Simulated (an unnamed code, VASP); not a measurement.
Rb2Ag3 in VASP and in the unnamed code

```
Rb Ag
1.0
     5.51471    0.00000    0.00000
    -2.75735    4.77588    0.00000
     0.00000    0.00000    9.51930
Rb Ag
2 3
Cartesian
  0.0000 0.0000 7.1364
  0.0000 0.0000 2.3829
  2.7562 0.0000 4.7597
  -1.3781 2.3869 4.7597
  1.3793 2.3890 4.7597
```

Alike in both runs: functional PBE; k mesh 6 × 6 × 4; occupations gaussian, width 0.1 eV; no spin polarisation.

The unnamed code relaxed the structure, and its values are those at the end. VASP's run is a single point on that final structure, the one shown.

```csv
,VASP,unnamed code
version,VASP 6.6.1,unnamed code
potentials or method,"VASP PAW PBE potentials, release 64 (Rb_sv, Ag)","scalar-relativistic, plane waves, PAW"
plane-wave cutoff (eV),520,420
valence electrons in the cell,51,75
```

VASP gave:

* gap on the k mesh at the Fermi level (eV): none
* pressure (GPa): 0.1
* rms of the force components (eV/Å): 0.004

Question: What did the unnamed code give for the same quantities?

Answer: gap on the k mesh at the Fermi level (eV): none; pressure (GPa): 0.1; rms of the force components (eV/Å): 0.003.

A gap of «none» marks a metal or a gap that the smearing closes. VASP's potentials hold 51 valence electrons a cell and the unnamed code's 75, so a difference there can come from the potentials and not from the codes.

Time and hardware:

|  | VASP | unnamed code |
| --- | --- | --- |
| wall time | not given | 51 s |
| run on | 1 core | 1 thread |
| processor | Intel Xeon 6975P-C (Granite Rapids) | AMD EPYC 9R45 (Zen 5) |
| launch command | `mpirun -np 1 vasp_std > vasp.out` | `dft run input.yaml --threads 1 --pin off --max-ram 2560MiB --backend cpu --events-out ev --progress --plain --runs-dir out` |

Each run was timed once on a shared host, so it is rough. The unnamed code's time covers its whole relaxation, of 13 steps. The unnamed code was a development build.
